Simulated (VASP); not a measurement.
The system is F.

```xyz
1
Lattice="0.0000 1.8663 1.8663 1.8663 0.0000 1.8663 1.8663 1.8663 0.0000" Properties=species:S:1:pos:R:3 pbc="T T T"
F     0.0000    0.0000    0.0000
```

```yaml
Program: VASP 6.6.1
Task: relaxation of cell and atoms
Functional: LDA
Potentials_or_basis: VASP PAW LDA potentials, release 64 (F)
Cutoff: 600 eV
k_mesh: 18 × 18 × 18
Occupations: fermi-dirac, width 0.05 eV
Spin: no spin polarisation
```

At the start: pressure -13.6 GPa; volume 13.00 Å³/atom.

How do energy, volume and symmetry change on relaxing?

Over 9 steps the energy falls by 329.4 meV/atom and the volume is 8.38 Å³/atom (-35.6 %); space group Fm-3m (No. 225, to 0.1 Å) before and after.

Step by step:
```csv
step,energy change (eV),largest force (eV/Å),pressure (GPa),volume (Å³)
1,0.0000,0.0000,-13.62,13.00
2,-0.1728,0.0000,-13.91,11.03
3,-0.0419,0.0000,59.41,6.33
4,-0.2913,0.0000,-9.59,9.49
5,-0.3183,0.0000,7.60,7.87
6,-0.3289,0.0000,-1.45,8.49
7,-0.3294,0.0000,-0.15,8.38
8,-0.3292,0.0000,0.87,8.30
9,-0.3294,0.0000,-0.06,8.38
```

Final structure:
```
F
1.0
     0.00000    1.61184    1.61184
     1.61184    0.00000    1.61184
     1.61184    1.61184    0.00000
F
1
Direct
  0.00000 0.00000 0.00000
```

Caveat: the volume moved by over 15 % at a fixed basis, so the end points are rough; the nearest neighbours stand farther apart than a usual bond; an odd number of electrons without spin polarisation forces a metal; a magnetic or distorted state may lie lower.

Run time: the LDA cell relaxation behind this needed 70 s (wall time) on one MPI rank of Intel Xeon (Emerald Rapids). Command: `mpirun -np 1 vasp_std > vasp.out`. The host was shared with other jobs.
